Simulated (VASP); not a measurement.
# AlGaAs2 (P-4m2) in VASP: a series of runs

The runs below take AlGaAs2 through single point, with r2SCAN.

Program: VASP 6.6.1. These are calculated values, not measurements. Logs are shortened: lines on timing, memory, paths and dates and some standing lists are left out, and cuts for length are marked.

### Step 1. The cell of the first run

The structure is tetragonal, space group P-4m2 (No. 115). The conventional cell has a = 3.934 Å, b = 3.934 Å, c = 5.547 Å, α = 90.00°, β = 90.00°, γ = 90.00°. Within 3.2 Å of Al (site symmetry -4m2) lie 4 As at 2.40 Å. As (site symmetry 2mm) has 2 Al at 2.40 Å and 2 Ga at 2.41 Å within 3.2 Å. Within 3.2 Å of Ga (site symmetry -4m2) lie 4 As at 2.41 Å.

### Step 2. Single point, r2SCAN (volume changed by -6%)

Input file POSCAR:

```
AlGaAs2
1.0
    3.9335394090      0.0000000000      0.0000000000
    0.0000000000      3.9335394090      0.0000000000
    0.0000000000      0.0000000000      5.5467137507
Al As Ga
1 2 1
Direct
    0.0000000000      0.0000000000      0.0000000000
    0.0000000000      0.5000000000      0.2492713590
    0.5000000000      0.0000000000      0.7507286410
    0.5000000000      0.5000000000      0.5000000000
```

Input file INCAR.step1:

```
SYSTEM = AlGaAs2
PREC     = Accurate       ! precision mode
ENCUT    = 520            ! plane-wave cutoff, eV
ISMEAR   = 0              ! smearing method
SIGMA    = 0.01           ! smearing width, eV
LREAL    = .FALSE.        ! projectors in reciprocal space
LASPH    = .TRUE.         ! aspherical terms in the spheres
NELM     = 100            ! most SCF steps
NBANDS   = 21             ! bands
GGA      = PE             ! functional
ALGO     = Normal         ! electronic algorithm
EDIFF    = 1E-4           ! SCF threshold, eV
LWAVE    = .TRUE.         ! write WAVECAR
LCHARG   = .FALSE.        ! write CHGCAR
```

Input file INCAR.step2:

```
SYSTEM = AlGaAs2
PREC     = Accurate       ! precision mode
ENCUT    = 520            ! plane-wave cutoff, eV
EDIFF    = 1E-6           ! SCF threshold, eV
ISMEAR   = 0              ! smearing method
SIGMA    = 0.01           ! smearing width, eV
LREAL    = .FALSE.        ! projectors in reciprocal space
LASPH    = .TRUE.         ! aspherical terms in the spheres
NELM     = 100            ! most SCF steps
ALGO     = Normal         ! electronic algorithm
ISIF     = 2              ! what is computed and relaxed
LWAVE    = .FALSE.        ! write WAVECAR
LCHARG   = .TRUE.         ! write CHGCAR
METAGGA  = R2SCAN         ! meta-GGA
LMIXTAU  = .TRUE.       
LELF     = .TRUE.         ! ELF
LVHAR    = .TRUE.       
NBANDS   = 21             ! bands
ISTART   = 1
```

Input file KPOINTS:

```
Automatic mesh
0
G
  6 6 4
  0 0 0
```

Potentials or basis: VASP PAW PBE potentials, release 64 (Al, As, Ga_d).

Run with:

```sh
cat potpaw_PBE.64/Al/POTCAR potpaw_PBE.64/As/POTCAR potpaw_PBE.64/Ga_d/POTCAR > POTCAR
cp INCAR.step1 INCAR
mpirun -np 1 vasp_std > vasp.out
cp INCAR.step2 INCAR
mpirun -np 1 vasp_std > vasp.out
```

OUTCAR:

```text
SYSTEM = AlGaAs2
   PREC = Accurate
   ENCUT = 520
   EDIFF = 1E-6
   ISMEAR = 0
   LREAL = .FALSE.
   LASPH = .TRUE.
   NELM = 100
   ISIF = 2
   METAGGA = R2SCAN
   ISTART = 1

 ion  position               nearest neighbor table
   1  0.000  0.000  0.000-   2 2.40   3 2.40   2 2.40   3 2.40
   2  0.000  0.500  0.249-   1 2.40   1 2.40   4 2.41   4 2.41
   3  0.500  0.000  0.751-   1 2.40   1 2.40   4 2.41   4 2.41
   4  0.500  0.500  0.500-   2 2.41   3 2.41   3 2.41   2 2.41

  LATTYP: Found a simple tetragonal cell.
 ALAT       =     3.9335394090
 C/A-ratio  =     1.4101075835

  Lattice vectors:

 A1 = (   3.9335394090,   0.0000000000,   0.0000000000)
 A2 = (   0.0000000000,   3.9335394090,   0.0000000000)
 A3 = (   0.0000000000,   0.0000000000,   5.5467137507)

Analysis of symmetry for initial positions (statically):
=====================================================================
 Subroutine PRICEL returns:
 Original cell was already a primitive cell.

 Routine SETGRP: Setting up the symmetry group for a
 simple tetragonal supercell.

 Subroutine GETGRP returns: Found  8 space group operations
 (whereof  8 operations were pure point group operations)
 out of a pool of 16 trial point group operations.

The static configuration has the point symmetry D_2d.

Analysis of symmetry for dynamics (positions and initial velocities):
=====================================================================
 Subroutine PRICEL returns:
 Original cell was already a primitive cell.

 Routine SETGRP: Setting up the symmetry group for a
 simple tetragonal supercell.

 Subroutine GETGRP returns: Found  8 space group operations
 (whereof  8 operations were pure point group operations)
 out of a pool of 16 trial point group operations.

The dynamic configuration has the point symmetry D_2d.

 Subroutine INISYM returns: Found  8 space group operations
 (whereof  8 operations are pure point group operations),
 and found     1 'primitive' translations

----------------------------------------------------------------------------------------

                                     Primitive cell

  volume of cell :      85.8228

  direct lattice vectors                    reciprocal lattice vectors
     3.933539409  0.000000000  0.000000000     0.254223969  0.000000000  0.000000000
     0.000000000  3.933539409  0.000000000     0.000000000  0.254223969  0.000000000
     0.000000000  0.000000000  5.546713751     0.000000000  0.000000000  0.180286931

  length of vectors
     3.933539409  3.933539409  5.546713751     0.254223969  0.254223969  0.180286931

  position of ions in fractional coordinates (direct lattice)
     0.000000000  0.000000000  0.000000000
     0.000000000  0.500000000  0.249271359
     0.500000000  0.000000000  0.750728641
     0.500000000  0.500000000  0.500000000

  ion indices of the primitive-cell ions
   primitive index   ion index
                 1           1
                 2           2
                 3           3
                 4           4

----------------------------------------------------------------------------------------

 KPOINTS: Automatic mesh

Automatic generation of k-mesh.
 Grid dimensions read from file:
 generate k-points for:    6    6    4

 Generating k-lattice:

  Cartesian coordinates                     Fractional coordinates (reciprocal lattice)
     0.042370661  0.000000000  0.000000000     0.166666667  0.000000000  0.000000000
     0.000000000  0.042370661  0.000000000     0.000000000  0.166666667  0.000000000
     0.000000000  0.000000000  0.045071733     0.000000000  0.000000000  0.250000000

  Length of vectors
     0.042370661  0.042370661  0.045071733

  Shift w.r.t. Gamma in fractional coordinates (k-lattice)
     0.000000000  0.000000000  0.000000000

 Subroutine IBZKPT returns following result:
 ===========================================

 Found     30 irreducible k-points:

 Following reciprocal coordinates:
            Coordinates               Weight
  0.000000  0.000000  0.000000      1.000000
  0.166667  0.000000  0.000000      4.000000
  0.333333  0.000000  0.000000      4.000000
  0.500000  0.000000  0.000000      2.000000
  0.166667  0.166667  0.000000      4.000000
  0.333333  0.166667  0.000000      8.000000
[... 16 lines left out ...]
  0.333333  0.000000  0.500000      4.000000
  0.500000  0.000000  0.500000      2.000000
 [... further k-points ...]
   k-points           NKPTS =     30   k-points in BZ     NKDIM =     30   number of bands    NBANDS=     21
   number of dos      NEDOS =    301   number of ions     NIONS =      4
   total plane-waves  NPLWV =  37800
   dimension x,y,z NGX =    30 NGY =   30 NGZ =   42
   dimension x,y,z NGXF=    60 NGYF=   60 NGZF=   84
   ions per type =               1   2   1
   NGX,Y,Z   is equivalent  to a cutoff of  12.68, 12.68, 12.59 a.u.
   NGXF,Y,Z  is equivalent  to a cutoff of  25.36, 25.36, 25.18 a.u.
 SYSTEM =  AlGaAs2
   PREC   = accura    normal or accurate (medium, high low for compatibility)
   ISTART =      1    job   : 0-new  1-cont  2-samecut
   ICHARG =      0    charge: 1-file 2-atom 10-const
   ISPIN  =      1    spin polarized calculation?
   LNONCOLLINEAR =      F non collinear calculations
   LSORBIT =      F    spin-orbit coupling
   LASPH  =      T    aspherical Exc in radial PAW
   ENCUT  =  520.0 eV  38.22 Ry    6.18 a.u.   7.31  7.31 10.31*2*pi/ulx,y,z
   NELM   =    100;   NELMIN=  2; NELMDL=  0     # of ELM steps
   EDIFF  = 0.1E-05   stopping-criterion for ELM
   LREAL  =      F    real-space projection
   EDIFFG = 0.1E-04   stopping-criterion for IOM
   NSW    =      0    number of steps for IOM
   IBRION =     -1    ionic relax: 0-MD 1-quasi-New 2-CG
   NFREE  =      0    steps in history (QN), initial steepest desc. (CG)
   ISIF   =      2    stress and relaxation
   ISYM   =      2    0-nonsym 1-usesym 2-fastsym
   POTIM  = 0.5000    time-step for ionic-motion
   TEBEG  =    0.0;   TEEND  =   0.0 temperature during run
   PSTRESS=    0.0 pullay stress
   NELECT =      26.0000    total number of electrons
   NUPDOWN=      -1.0000    fix difference up-down
   EMIN   =  10.00;   EMAX   =-10.00  energy-range for DOS
   EFERMI =   0.00;   METHOD = LEGACY
   ISMEAR =     0;   SIGMA  =   0.01  broadening in eV -4-tet -1-fermi 0-gaus
   EFERMI_NEDOS =   21; number of points for ismear=-14 and -15
   IALGO  =     38    algorithm
   IMIX   =      4    mixing-type and parameters
     AMIX     =   0.40;   BMIX     =  1.00
     AMIX_MAG =   1.60;   BMIX_MAG =  1.00
  volume/ion in A,a.u.               =      21.46       144.79
  Fermi-wavevector in a.u.,A,eV,Ry     =   1.099508  2.077769 16.448323  1.208918
  Thomas-Fermi vector in A             =   2.235904
   LORBIT       =      0    0 simple, 1 ext, 2 COOP (PROOUT), +10 PAW based schemes
   METAGGA = R2SCAN    functional components
   LHFCALC =     F    Hartree Fock is set to
   AEXX    =    0.0000 exact exchange contribution
   IVDW    =     0    specifies the selected vdW correction
   LEPSILON=     F    determine dielectric tensor
   LRPA    =     F    only Hartree local field effects (RPA)
 non-spin polarized calculation
 Gauss-broadening in eV      SIGMA  =   0.01
  energy-cutoff  :      520.00
  volume of cell :       85.82
 maximum number of plane-waves:      2348
 NGX is ok and might be reduce to    30
   NGX = 15   NGY = 15   NGZ = 21

 number of electron      25.9999989 magnetization

 Free energy of the ion-electron system (eV)
  ---------------------------------------------------
  ext. energy  EPLUGINS =         0.00000000
  ---------------------------------------------------
  free energy    TOTEN  =       -49.64075387 eV

  energy without entropy =      -49.64075387  energy(sigma->0) =      -49.64075387

 E-fermi :   4.2335     XC(G=0): -10.0877

 val. band max:        4.1557891834   @ k =   0.0000   0.0000   0.0000
 cond. band min:       5.8166406964   @ k =   0.5000   0.0000   0.5000
 fundamental gap:      1.6608515130
 Fermi energy:         4.2334784544

 k-point     1 :       0.0000    0.0000    0.0000
  band No.  band energies     occupation
      1     -11.0137      2.00000
      2     -10.9137      2.00000
      3     -10.9137      2.00000
      4     -10.8592      2.00000
      5     -10.8305      2.00000
      6      -8.9705      2.00000
[... 13 lines left out ...]
     20      13.3647      0.00000
     21      14.1252      0.00000

 k-point     2 :       0.1667    0.0000    0.0000
  band No.  band energies     occupation
      1     -11.0074      2.00000
      2     -10.9282      2.00000
      3     -10.9131      2.00000
      4     -10.8558      2.00000
      5     -10.8335      2.00000
      6      -8.7463      2.00000
[... 13 lines left out ...]
     20      12.9469      0.00000
     21      13.7735      0.00000

 k-point     3 :       0.3333    0.0000    0.0000
  band No.  band energies     occupation
      1     -10.9981      2.00000
      2     -10.9519      2.00000
      3     -10.9118      2.00000
      4     -10.8488      2.00000
      5     -10.8395      2.00000
      6      -8.1248      2.00000
[... 13 lines left out ...]
     20      11.8895      0.00000
     21      12.5273      0.00000

 k-point     4 :       0.5000    0.0000    0.0000
  band No.  band energies     occupation
      1     -10.9970      2.00000
      2     -10.9595      2.00000
      3     -10.9112      2.00000
      4     -10.8451      2.00000
      5     -10.8424      2.00000
      6      -7.3924      2.00000
[... 13 lines left out ...]
     20      10.7623      0.00000
     21      11.1349      0.00000

 k-point     5 :       0.1667    0.1667    0.0000
  band No.  band energies     occupation
      1     -11.0017      2.00000
      2     -10.9374      2.00000
      3     -10.9137      2.00000
      4     -10.8532      2.00000
      5     -10.8368      2.00000
      6      -8.5264      2.00000
[... 13 lines left out ...]
     20      11.8786      0.00000
     21      12.1383      0.00000

 k-point     6 :       0.3333    0.1667    0.0000
  band No.  band energies     occupation
      1     -10.9942      2.00000
      2     -10.9569      2.00000
      3     -10.9093      2.00000
      4     -10.8473      2.00000
      5     -10.8434      2.00000
      6      -7.9175      2.00000
[... 13 lines left out ...]
     20      11.4308      0.00000
     21      11.9216      0.00000

 k-point     7 :       0.5000    0.1667    0.0000
  band No.  band energies     occupation
      1     -10.9944      2.00000
      2     -10.9631      2.00000
      3     -10.9066      2.00000
      4     -10.8467      2.00000
      5     -10.8439      2.00000
      6      -7.2002      2.00000
[... 13 lines left out ...]
     20      12.7939      0.00000
     21      12.9713      0.00000
[... 291 lines left out ...]
      1     -10.9881      2.00000
      2     -10.9881      2.00000
      3     -10.8805      2.00000
      4     -10.8587      2.00000
      5     -10.8385      2.00000
      6      -6.3760      2.00000
[... 13 lines left out ...]
     20      13.4399      0.00000
     21      14.0062      0.00000

 k-point    21 :       0.0000    0.0000    0.5000
  band No.  band energies     occupation
      1     -11.0224      2.00000
      2     -10.9144      2.00000
      3     -10.9144      2.00000
      4     -10.8577      2.00000
      5     -10.8305      2.00000
      6      -8.1758      2.00000
[... 13 lines left out ...]
     20      11.9401      0.00000
     21      11.9401      0.00000

 k-point    22 :       0.1667    0.0000    0.5000
  band No.  band energies     occupation
      1     -11.0158      2.00000
      2     -10.9281      2.00000
      3     -10.9137      2.00000
      4     -10.8540      2.00000
      5     -10.8335      2.00000
      6      -7.9915      2.00000
[... 13 lines left out ...]
     20      10.6514      0.00000
     21      11.1661      0.00000

 k-point    23 :       0.3333    0.0000    0.5000
  band No.  band energies     occupation
      1     -11.0052      2.00000
      2     -10.9515      2.00000
      3     -10.9123      2.00000
      4     -10.8468      2.00000
      5     -10.8394      2.00000
      6      -7.5496      2.00000
[... 13 lines left out ...]
     20      12.1713      0.00000
     21      12.4813      0.00000

 k-point    24 :       0.5000    0.0000    0.5000
  band No.  band energies     occupation
      1     -11.0026      2.00000
      2     -10.9601      2.00000
      3     -10.9116      2.00000
      4     -10.8431      2.00000
      5     -10.8424      2.00000
      6      -7.2709      2.00000
[... 13 lines left out ...]
     20      12.5372      0.00000
     21      12.6699      0.00000

 [... further k-points ...]
[... 5 lines left out ...]
  --------------------------------------------------------------------------------------
  -------------------------------------------------------------------------------------
  Total        2.8553575      2.8553575      2.8351612      0.0000000      0.0000000      0.0000000
  in kB       53.3050449     53.3050449     52.9280110      0.0000000      0.0000000      0.0000000
  external PRESSURE =      53.1793669 kB  Pullay stress =       0.0000000 kB

 VOLUME and BASIS-vectors are now :
 -----------------------------------------------------------------------------
  energy-cutoff  :      520.00
  volume of cell :       85.82
      direct lattice vectors                 reciprocal lattice vectors
     3.933539409  0.000000000  0.000000000     0.254223969  0.000000000  0.000000000
     0.000000000  3.933539409  0.000000000     0.000000000  0.254223969  0.000000000
     0.000000000  0.000000000  5.546713751     0.000000000  0.000000000  0.180286931

 POSITION                                       TOTAL-FORCE (eV/Angst)
 -----------------------------------------------------------------------------------
      0.00000      0.00000      0.00000        -0.000000      0.000000      0.000000
      0.00000      1.96677      1.38264        -0.000000      0.000000     -0.002183
      1.96677      0.00000      4.16408         0.000000      0.000000      0.002183
      1.96677      1.96677      2.77336        -0.000000     -0.000000      0.000000
 -----------------------------------------------------------------------------------
    total drift:                                0.000000      0.000000      0.000000

  FREE ENERGIE OF THE ION-ELECTRON SYSTEM (eV)
  ---------------------------------------------------
  free  energy   TOTEN  =       -49.6407538655 eV

  energy  without entropy=      -49.6407538655  energy(sigma->0) =      -49.64075387
```

Wall time 2.2 min (1 thread of AMD EPYC 9R45 (Zen 5), shared host); peak memory 0.2 GiB.

Results:

* Free energy: -49.6408 eV
* Pressure: 5.3 GPa
* Band gap on the k mesh: 1.66 eV, indirect (least direct gap 1.75 eV)

Forces on the atoms (eV/Å):
```
Al   0.000  0.000  0.000
As   0.000  0.000 -0.002
As   0.000  0.000  0.002
Ga   0.000  0.000  0.000
```

Levels at points of the mesh, in eV from the valence-band top:
```tsv
k point	band 10	band 11	band 12	band 13	band 14	band 15	band 16	band 17
(0.00, 0.00, 0.00)	-2.68	-0.04	0.00	0.00	1.75	1.82	2.80	4.43
(0.50, 0.00, 0.00)	-3.39	-3.38	-1.20	-1.15	3.46	3.70	6.29	6.33
(0.50, 0.50, 0.00)	-2.67	-2.66	-2.66	-2.63	1.69	1.69	1.77	2.86
(0.00, 0.00, 0.50)	-1.80	-1.80	-1.54	-1.54	2.37	2.79	4.10	4.14
(0.50, 0.00, 0.50)	-1.13	-1.11	-1.03	-1.01	1.66	2.78	4.86	4.90
(0.50, 0.50, 0.50)	-3.78	-3.58	-3.37	-3.37	4.91	4.91	5.56	6.25
```

Caveat: the PAW data sets were made with another functional, which shifts forces and pressure a little.

[end of part 1 of 2]
